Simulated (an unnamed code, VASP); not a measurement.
# One calculation of CoSn, two programs

```
Co Sn
1.0
     0.00000    2.87996    2.87996
     2.87996    0.00000    2.87996
     2.87996    2.87996    0.00000
Co Sn
1 1
Direct
  0.00000 0.00000 0.00000
  0.25000 0.25000 0.25000
```

Alike in both runs: functional r2SCAN; k mesh 16 × 16 × 16; occupations gaussian, width 0.1 eV; collinear spin.

The unnamed code relaxed the structure, and its values are those at the end. VASP's run is a single point on that final structure, the one shown.

|  | VASP | unnamed code |
| --- | --- | --- |
| version | VASP 6.6.1 | unnamed code |
| potentials or method | VASP PAW PBE potentials, release 64 (Co, Sn_d) | scalar-relativistic, plane waves, PAW |
| plane-wave cutoff (eV) | 660 | 500 |
| valence electrons in the cell | 23 | 31 |

|  | VASP | unnamed code | unnamed code less VASP |
| --- | --- | --- | --- |
| gap on the k mesh at the Fermi level (eV) | none | none | - |
| pressure (GPa) | -3.1 | 0.0 | +3.15 |
| net moment per atom (μB) | 0.00 | 0.40 | +0.404 |
| size of the moment on the site where the two differ most (μB) | 0.00 | 1.13 | +1.133 |

The net moments are unlike, so the other rows may belong to different states. VASP's potentials were made for PBE, not for r2SCAN. Site moments also hang on the region over which each program counts them. A gap of «none» marks a metal or a gap that the smearing closes. VASP's potentials hold 23 valence electrons a cell and the unnamed code's 31, so a difference there can come from the potentials and not from the codes.

Run times:

- unnamed code: 112 s of wall time on 1 thread of an AMD EPYC 9R45 (Zen 5), started by `dft run input.yaml --threads 1 --pin off --max-ram 3072MiB --backend cpu --events-out ev --progress --plain --runs-dir out`.

Each run was timed once on a shared host, so it is rough. The unnamed code's time covers its whole relaxation, of 4 steps. The unnamed code was a development build. These times show the scale of the cost.
